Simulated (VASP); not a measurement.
# B3Pb (Pm-3m) in VASP: further runs, part 2 of 2

VASP 6.6.1. The steps go on from the part before.

### 5 Relaxation of cell and atoms, r2SCAN

The input, POSCAR:

```
B3Pb
1.0
    3.6626182984      0.0000000000      0.0000000000
    0.0000000000      3.6626182984      0.0000000000
    0.0000000000      0.0000000000      3.6626182984
B Pb
3 1
Direct
    0.0000000000      0.5000000000      0.5000000000
    0.5000000000      0.0000000000      0.5000000000
    0.5000000000      0.5000000000      0.0000000000
    0.0000000000      0.0000000000      0.0000000000
```

The input, INCAR.step1:

```
  ALGO = Normal
  EDIFF = 1E-4
  ENCUT = 600
  GGA = PE
  ISMEAR = 0
  LASPH = True
  LCHARG = False
  LREAL = False
  LWAVE = True
  NELM = 60
  PREC = Accurate
  SIGMA = 0.1
```

The input, INCAR.step2:

```
  ALGO = Normal
  EDIFF = 1E-6
  EDIFFG = -0.04
  ENCUT = 600
  IBRION = 2
  ISIF = 3
  ISMEAR = 0
  ISTART = 1
  LASPH = True
  LCHARG = False
  LMIXTAU = True
  LREAL = False
  LWAVE = False
  METAGGA = R2SCAN
  NELM = 60
  NSW = 90
  PREC = Accurate
  SIGMA = 0.1
```

The input, KPOINTS:

```
k-points
0
Gamma
  6 6 6
```

Potentials or basis: VASP PAW PBE potentials, release 64 (B, Pb_d).

Launch:

```sh
$ cat potpaw_PBE.64/B/POTCAR potpaw_PBE.64/Pb_d/POTCAR > POTCAR
$ cp INCAR.step1 INCAR
$ mpirun -np 1 vasp_std > vasp.out
$ cp INCAR.step2 INCAR
$ mpirun -np 1 vasp_std > vasp.out
```

OUTCAR:

```text
EDIFF = 1E-6
   EDIFFG = -0.04
   ENCUT = 600
   IBRION = 2
   ISIF = 3
   ISMEAR = 0
   ISTART = 1
   LASPH = True
   LREAL = False
   METAGGA = R2SCAN
   NELM = 60
   NSW = 90
   PREC = Accurate

 ion  position               nearest neighbor table
   1  0.000  0.500  0.500-   4 2.59   4 2.59   4 2.59   4 2.59
   2  0.500  0.000  0.500-   4 2.59   4 2.59   4 2.59   4 2.59
   3  0.500  0.500  0.000-   4 2.59   4 2.59   4 2.59   4 2.59
   4  0.000  0.000  0.000-   1 2.59   2 2.59   3 2.59   1 2.59   2 2.59   1 2.59   3 2.59   1 2.59
                             2 2.59   3 2.59   2 2.59   3 2.59

  LATTYP: Found a simple cubic cell.
 ALAT       =     3.6626182984

[... 601 lines left out ...]
  -------------------------------------------------------------------------------------
  Total       -0.1484538     -0.1484538     -0.1484538     -0.0000000     -0.0000000     -0.0000000
  in kB       -4.3665092     -4.3665092     -4.3665092     -0.0000000     -0.0000000     -0.0000000
  external PRESSURE =      -4.3665092 kB  Pullay stress =       0.0000000 kB

 VOLUME and BASIS-vectors are now :
 -----------------------------------------------------------------------------
  energy-cutoff  :      600.00
  volume of cell :       54.47
      direct lattice vectors                 reciprocal lattice vectors
     3.790727305  0.000000000 -0.000000000     0.263801619  0.000000000 -0.000000000
     0.000000000  3.790727305  0.000000000    -0.000000000  0.263801619 -0.000000000
     0.000000000  0.000000000  3.790727305     0.000000000 -0.000000000  0.263801619

 POSITION                                       TOTAL-FORCE (eV/Angst)
 -----------------------------------------------------------------------------------
      0.00000      1.89536      1.89536         0.000000      0.000000      0.000000
      1.89536      0.00000      1.89536         0.000000      0.000000      0.000000
      1.89536      1.89536     -0.00000         0.000000      0.000000      0.000000
      0.00000      0.00000      0.00000        -0.000000     -0.000000      0.000000
 -----------------------------------------------------------------------------------
    total drift:                               -0.000000     -0.000000     -0.000000

  FREE ENERGIE OF THE ION-ELECTRON SYSTEM (eV)
  ---------------------------------------------------
  free  energy   TOTEN  =       -68.3782678714 eV

  energy  without entropy=      -68.3654836886  energy(sigma->0) =      -68.37187578

 reached required accuracy - stopping structural energy minimisation
```

OSZICAR.step1:

```text
N       E                     dE             d eps       ncg     rms          rms(c)
DAV:   1     0.166194244916E+03    0.16619E+03   -0.12199E+04   600   0.181E+03
DAV:   2    -0.394945263503E+01   -0.17014E+03   -0.16761E+03   635   0.401E+02
DAV:   3    -0.140217501010E+02   -0.10072E+02   -0.99179E+01   783   0.939E+01
DAV:   4    -0.142253745777E+02   -0.20362E+00   -0.20260E+00   770   0.138E+01
DAV:   5    -0.142315288279E+02   -0.61543E-02   -0.61533E-02   830   0.240E+00    0.217E+00
DAV:   6    -0.140186001289E+02    0.21293E+00   -0.52026E-01   900   0.127E+01    0.112E+00
DAV:   7    -0.139957028446E+02    0.22897E-01   -0.11990E-01   817   0.401E+00    0.472E-01
DAV:   8    -0.139926971764E+02    0.30057E-02   -0.11475E-02   782   0.185E+00    0.679E-02
DAV:   9    -0.139924436237E+02    0.25355E-03   -0.19581E-03   869   0.888E-01    0.271E-02
DAV:  10    -0.139924280944E+02    0.15529E-04   -0.10361E-04   489   0.125E-01
   1 F= -.13992428E+02 E0= -.13986092E+02  d E =-.126723E-01
```

Wall time 93 s (1 thread of Oxide Virtual Turin-like, shared host); peak memory 0.15 GiB.

What came out:

```yaml
Free_energy: -68.3783 eV
Relaxed_volume: 13.62 Å³/atom
Relaxed_cell: a = 3.791 Å, b = 3.791 Å, c = 3.791 Å, α = 90.00°, β = 90.00°, γ = 90.00°
Space_group_after_relaxing_to_0.1_Å: Pm-3m (No. 221)
Energy_gained_by_relaxing: 33.5 meV/atom
Ionic_steps: 2
Pressure_after_relaxing: -0.4 GPa
Band_gap_on_the_k_mesh: zero (an odd number of electrons rules out a gap without spin polarisation)
```

The path:
| step | energy change (eV) | largest force (eV/Å) | pressure (GPa) | volume (Å³) |
| --- | --- | --- | --- | --- |
| 1 | 0.0000 | 0.0000 | 9.46 | 49.13 |
| 2 | -0.1339 | 0.0000 | -0.44 | 54.47 |

Final structure:
```yaml
crystal:
  lattice:
    - [3.79073, 0.00000, 0.00000]
    - [0.00000, 3.79073, 0.00000]
    - [0.00000, 0.00000, 3.79073]
  atoms:
    - { symbol: B, position: [0.00000, 0.50000, 0.50000] }
    - { symbol: B, position: [0.50000, 0.00000, 0.50000] }
    - { symbol: B, position: [0.50000, 0.50000, 0.00000] }
    - { symbol: Pb, position: [0.00000, 0.00000, 0.00000] }
```

Caveat: the PAW data sets were made with another functional, which shifts forces and pressure a little; spin-orbit coupling is left out, which moves the levels of the heavy elements; an odd number of electrons without spin polarisation forces a metal; a magnetic or distorted state may lie lower.

### 6 Overview

```tsv
task	cell	k mesh	cutoff (eV)	gap on the mesh (eV)	pressure (GPa)
single point	a = 3.663 Å, 4 atoms	6 × 6 × 6	520	none	9.4
single point	a = 3.778 Å, 4 atoms	6 × 6 × 6	520	none	0.3
single point	a = 3.788 Å, 4 atoms	12 × 12 × 12	520	none	0.2
relaxation of cell and atoms	relaxed from a = 3.663 Å, 4 atoms	6 × 6 × 6	600	none	-0.4
```

Alike in all rows: level r2SCAN; potentials or basis VASP PAW PBE potentials, release 64 (B, Pb_d); no spin polarisation; smearing gaussian 0.1 eV.

Caveats: the PAW data sets were made with another functional, which shifts forces and pressure a little; spin-orbit coupling is left out, which moves the levels of the heavy elements; an odd number of electrons without spin polarisation forces a metal; a magnetic or distorted state may lie lower; the cell stands under pressure (at least some runs).

Absolute energies hang on the potentials; compare differences alone.
